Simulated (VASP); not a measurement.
# BaTe in VASP: a series of runs, part 2 of 3

VASP 6.6.1.

## (3) Single point, PBE (atom 2 (Te) moved by [0.12, 0.0, 0.0] A)

INCAR

```
SYSTEM = BaTe
PREC = Accurate
ENCUT = 520
EDIFF = 1E-6
ISMEAR = -1
SIGMA = 0.05
LREAL = .False.
LASPH = .True.
NELM = 60
ALGO = Normal
ISIF = 2
LWAVE = .False.
LCHARG = .True.
GGA = PE
LELF = .True.
LVHAR = .True.
NBANDS = 15
```

KPOINTS

```
Automatic mesh
0
Gamma
  10 10 10
  0 0 0
```

POSCAR

```
BaTe
1.0
    0.0000000000      3.4100000000      3.4100000000
    3.4100000000      0.0000000000      3.4100000000
    3.4100000000      3.4100000000      0.0000000000
Ba Te
1 1
Direct
    0.0000000000      0.0000000000      0.0000000000
    0.4824046921      0.5175953079      0.5175953079
```

Potentials or basis: VASP PAW PBE potentials, release 64 (Ba_sv, Te).

The run is started by

```console
$ cat potpaw_PBE.64/Ba_sv/POTCAR potpaw_PBE.64/Te/POTCAR > POTCAR
$ mpirun -np 1 vasp_std > vasp.out
```

OUTCAR:

```text
SYSTEM = BaTe
   PREC = Accurate
   ENCUT = 520
   EDIFF = 1E-6
   ISMEAR = -1
   LREAL = .False.
   LASPH = .True.
   NELM = 60
   ISIF = 2
   GGA = PE

 ion  position               nearest neighbor table
   1  0.000  0.000  0.000-   2 3.29   2 3.41   2 3.41   2 3.41   2 3.41   2 3.53
   2  0.482  0.518  0.518-   1 3.29   1 3.41   1 3.41   1 3.41   1 3.41   1 3.53

  LATTYP: Found a face centered cubic cell.
 ALAT       =     6.8200000000

  Lattice vectors:

 A1 = (   0.0000000000,   3.4100000000,   3.4100000000)
 A2 = (   3.4100000000,   0.0000000000,   3.4100000000)
 A3 = (   3.4100000000,   3.4100000000,   0.0000000000)

Analysis of symmetry for initial positions (statically):
=====================================================================
 Subroutine PRICEL returns:
 Original cell was already a primitive cell.

 Routine SETGRP: Setting up the symmetry group for a
 face centered cubic supercell.

 Subroutine GETGRP returns: Found  8 space group operations
 (whereof  8 operations were pure point group operations)
 out of a pool of 48 trial point group operations.

The static configuration has the point symmetry C_4v.

Analysis of symmetry for dynamics (positions and initial velocities):
=====================================================================
 Subroutine PRICEL returns:
 Original cell was already a primitive cell.

 Routine SETGRP: Setting up the symmetry group for a
 face centered cubic supercell.

 Subroutine GETGRP returns: Found  8 space group operations
 (whereof  8 operations were pure point group operations)
 out of a pool of 48 trial point group operations.

The dynamic configuration has the point symmetry C_4v.

 Subroutine INISYM returns: Found  8 space group operations
 (whereof  8 operations are pure point group operations),
 and found     1 'primitive' translations

----------------------------------------------------------------------------------------

                                     Primitive cell

  volume of cell :      79.3036

  direct lattice vectors                    reciprocal lattice vectors
     0.000000000  3.410000000  3.410000000    -0.146627566  0.146627566  0.146627566
     3.410000000  0.000000000  3.410000000     0.146627566 -0.146627566  0.146627566
     3.410000000  3.410000000  0.000000000     0.146627566  0.146627566 -0.146627566

  length of vectors
     4.822468248  4.822468248  4.822468248     0.253966394  0.253966394  0.253966394

  position of ions in fractional coordinates (direct lattice)
     0.000000000  0.000000000  0.000000000
     0.482404692  0.517595308  0.517595308

  ion indices of the primitive-cell ions
   primitive index   ion index
                 1           1
                 2           2

----------------------------------------------------------------------------------------

 KPOINTS: Automatic mesh

Automatic generation of k-mesh.
 Grid dimensions read from file:
 generate k-points for:   10   10   10

 Generating k-lattice:

  Cartesian coordinates                     Fractional coordinates (reciprocal lattice)
    -0.014662757  0.014662757  0.014662757     0.100000000  0.000000000  0.000000000
     0.014662757 -0.014662757  0.014662757     0.000000000  0.100000000  0.000000000
     0.014662757  0.014662757 -0.014662757     0.000000000  0.000000000  0.100000000
[... 40 lines left out ...]
   number of dos      NEDOS =    301   number of ions     NIONS =      2
   total plane-waves  NPLWV =  46656
   dimension x,y,z NGX =    36 NGY =   36 NGZ =   36
   dimension x,y,z NGXF=    72 NGYF=   72 NGZF=   72
   ions per type =               1   1
   NGX,Y,Z   is equivalent  to a cutoff of  12.41, 12.41, 12.41 a.u.
   NGXF,Y,Z  is equivalent  to a cutoff of  24.82, 24.82, 24.82 a.u.
 SYSTEM =  BaTe
   PREC   = accura    normal or accurate (medium, high low for compatibility)
   ISTART =      0    job   : 0-new  1-cont  2-samecut
   ICHARG =      2    charge: 1-file 2-atom 10-const
   ISPIN  =      1    spin polarized calculation?
   LNONCOLLINEAR =      F non collinear calculations
   LSORBIT =      F    spin-orbit coupling
   LASPH  =      T    aspherical Exc in radial PAW
   ENCUT  =  520.0 eV  38.22 Ry    6.18 a.u.   8.97  8.97  8.97*2*pi/ulx,y,z
   NELM   =     60;   NELMIN=  2; NELMDL= -5     # of ELM steps
   EDIFF  = 0.1E-05   stopping-criterion for ELM
   LREAL  =      F    real-space projection
   EDIFFG = 0.1E-04   stopping-criterion for IOM
   NSW    =      0    number of steps for IOM
   IBRION =     -1    ionic relax: 0-MD 1-quasi-New 2-CG
   NFREE  =      0    steps in history (QN), initial steepest desc. (CG)
   ISIF   =      2    stress and relaxation
   ISYM   =      2    0-nonsym 1-usesym 2-fastsym
   POTIM  = 0.5000    time-step for ionic-motion
   TEBEG  =    0.0;   TEEND  =   0.0 temperature during run
   PSTRESS=    0.0 pullay stress
   NELECT =      16.0000    total number of electrons
   NUPDOWN=      -1.0000    fix difference up-down
   EMIN   =  10.00;   EMAX   =-10.00  energy-range for DOS
   EFERMI =   0.00;   METHOD = LEGACY
   ISMEAR =    -1;   SIGMA  =   0.05  broadening in eV -4-tet -1-fermi 0-gaus
   EFERMI_NEDOS =   21; number of points for ismear=-14 and -15
   IALGO  =     38    algorithm
   IMIX   =      4    mixing-type and parameters
     AMIX     =   0.40;   BMIX     =  1.00
     AMIX_MAG =   1.60;   BMIX_MAG =  1.00
  volume/ion in A,a.u.               =      39.65       267.58
  Fermi-wavevector in a.u.,A,eV,Ry     =   0.960175  1.814468 12.543704  0.921936
  Thomas-Fermi vector in A             =   2.089436
   LORBIT       =      0    0 simple, 1 ext, 2 COOP (PROOUT), +10 PAW based schemes
   GGA     = PE    functional components
   LHFCALC =     F    Hartree Fock is set to
   AEXX    =    0.0000 exact exchange contribution
   IVDW    =     0    specifies the selected vdW correction
   LEPSILON=     F    determine dielectric tensor
   LRPA    =     F    only Hartree local field effects (RPA)
 non-spin polarized calculation
  energy-cutoff  :      520.00
  volume of cell :       79.30
 maximum number of plane-waves:      2162
   NGX = 17   NGY = 17   NGZ = 17

 number of electron      15.9999999 magnetization

 Free energy of the ion-electron system (eV)
  ---------------------------------------------------
  ext. energy  EPLUGINS =         0.00000000
  ---------------------------------------------------
  free energy    TOTEN  =        -8.49035200 eV

  energy without entropy =       -8.49035198  energy(sigma->0) =       -8.49035199

 E-fermi :   3.4720     XC(G=0):  -8.5625

 val. band max:        2.7707959714   @ k =   0.0000   0.0000   0.0000
 cond. band min:       4.1250623132   @ k =   0.0000   0.5000   0.5000
 fundamental gap:      1.3542663418
 Fermi energy:         3.4720128568

 k-point     1 :       0.0000    0.0000    0.0000
  band No.  band energies     occupation
      1     -24.0311      2.00000
      2      -9.2164      2.00000
      3      -9.2039      2.00000
      4      -9.2039      2.00000
      5      -6.9281      2.00000
      6       2.7667      2.00000
      7       2.7667      2.00000
      8       2.7708      2.00000
      9       5.6638      0.00000
     10       5.6923      0.00000
     11       5.6923      0.00000
     12       6.0177      0.00000
     13       6.3658      0.00000
     14       6.4183      0.00000
[... 401 lines left out ...]
      2      -9.3735      2.00000
      3      -9.2342      2.00000
      4      -9.2000      2.00000
      5      -6.6749      2.00000
      6       1.8716      2.00000
      7       2.2634      2.00000
      8       2.5832      2.00000
      9       5.7024      0.00000
     10       5.8657      0.00000
     11       6.2210      0.00000
     12       6.5103      0.00000
     13       7.4769      0.00000
     14       7.4899      0.00000
     15      10.6416      0.00000

 [... further k-points ...]

------------------------ aborting loop because EDIFF is reached ----------------------------------------

  FORCE on cell =-STRESS in cart. coord.  units (eV):
  Direction    XX          YY          ZZ          XY          YZ          ZX
  --------------------------------------------------------------------------------------
  -------------------------------------------------------------------------------------
  Total        2.3860852      2.0568394      2.0568394     -0.0000000      0.0000000      0.0000000
  in kB       48.2062562     41.5544783     41.5544783     -0.0000000      0.0000000      0.0000000
  external PRESSURE =      43.7717376 kB  Pullay stress =       0.0000000 kB

 VOLUME and BASIS-vectors are now :
 -----------------------------------------------------------------------------
  energy-cutoff  :      520.00
  volume of cell :       79.30
      direct lattice vectors                 reciprocal lattice vectors
     0.000000000  3.410000000  3.410000000    -0.146627566  0.146627566  0.146627566
     3.410000000  0.000000000  3.410000000     0.146627566 -0.146627566  0.146627566
     3.410000000  3.410000000  0.000000000     0.146627566  0.146627566 -0.146627566

 POSITION                                       TOTAL-FORCE (eV/Angst)
 -----------------------------------------------------------------------------------
      0.00000      0.00000      0.00000         0.383768      0.000000      0.000000
      3.53000      3.41000      3.41000        -0.383768      0.000000      0.000000
 -----------------------------------------------------------------------------------
    total drift:                                0.000031     -0.000000     -0.000000

  FREE ENERGIE OF THE ION-ELECTRON SYSTEM (eV)
  ---------------------------------------------------
  free  energy   TOTEN  =        -8.4903519964 eV

  energy  without entropy=       -8.4903519824  energy(sigma->0) =       -8.49035199
```

OSZICAR:

```text
N       E                     dE             d eps       ncg     rms          rms(c)
DAV:   1     0.832620202939E+02    0.83262E+02   -0.63578E+03  3060   0.897E+02
DAV:   2    -0.365148806857E+01   -0.86914E+02   -0.79576E+02  4118   0.158E+02
DAV:   3    -0.847001903778E+01   -0.48185E+01   -0.47846E+01  4148   0.394E+01
DAV:   4    -0.857776645936E+01   -0.10775E+00   -0.10771E+00  4025   0.611E+00
DAV:   5    -0.858044795450E+01   -0.26815E-02   -0.26814E-02  4364   0.786E-01    0.421E+00
DAV:   6    -0.848459305116E+01    0.95855E-01   -0.10616E-01  3697   0.171E+00    0.276E+00
DAV:   7    -0.848558309912E+01   -0.99005E-03   -0.99547E-02  3802   0.184E+00    0.800E-01
DAV:   8    -0.848974345247E+01   -0.41604E-02   -0.11559E-02  3466   0.726E-01    0.212E-01
DAV:   9    -0.849012541725E+01   -0.38196E-03   -0.49012E-04  4243   0.163E-01    0.655E-02
DAV:  10    -0.849032634820E+01   -0.20093E-03   -0.17439E-04  3536   0.905E-02    0.174E-02
DAV:  11    -0.849035288057E+01   -0.26532E-04   -0.45748E-05  3977   0.402E-02    0.186E-02
DAV:  12    -0.849035181156E+01    0.10690E-05   -0.55749E-06  3781   0.155E-02    0.537E-03
DAV:  13    -0.849035199640E+01   -0.18485E-06   -0.30592E-07  2552   0.370E-03
   1 F= -.84903520E+01 E0= -.84903520E+01  d E =-.139569E-07
```

Run time: 58 s. Hardware: 1 thread of AMD EPYC 9R45 (Zen 5), shared host; peak memory 0.26 GiB.

Results:

| Property | Result |
| --- | --- |
| Free energy | -8.4904 eV |
| Pressure | 4.4 GPa |
| Largest force | 0.384 eV/Å |
| Band gap on the k mesh | 1.35 eV (least direct gap 1.71 eV) |

Forces in eV/Å, atoms in the order of the input:
```
Ba   0.384  0.000  0.000
Te  -0.384  0.000  0.000
```

Stress tensor (GPa, compression positive):
```
4.82 0.00 0.00
0.00 4.16 0.00
0.00 0.00 4.16
```

Caveat: the cell differs from its parent crystal (atom 2 (Te) moved by [0.12, 0.0, 0.0] A); the cell stands under pressure; spin-orbit coupling is left out, which moves the levels of the heavy elements.

(Continued in part 3 of 3.)
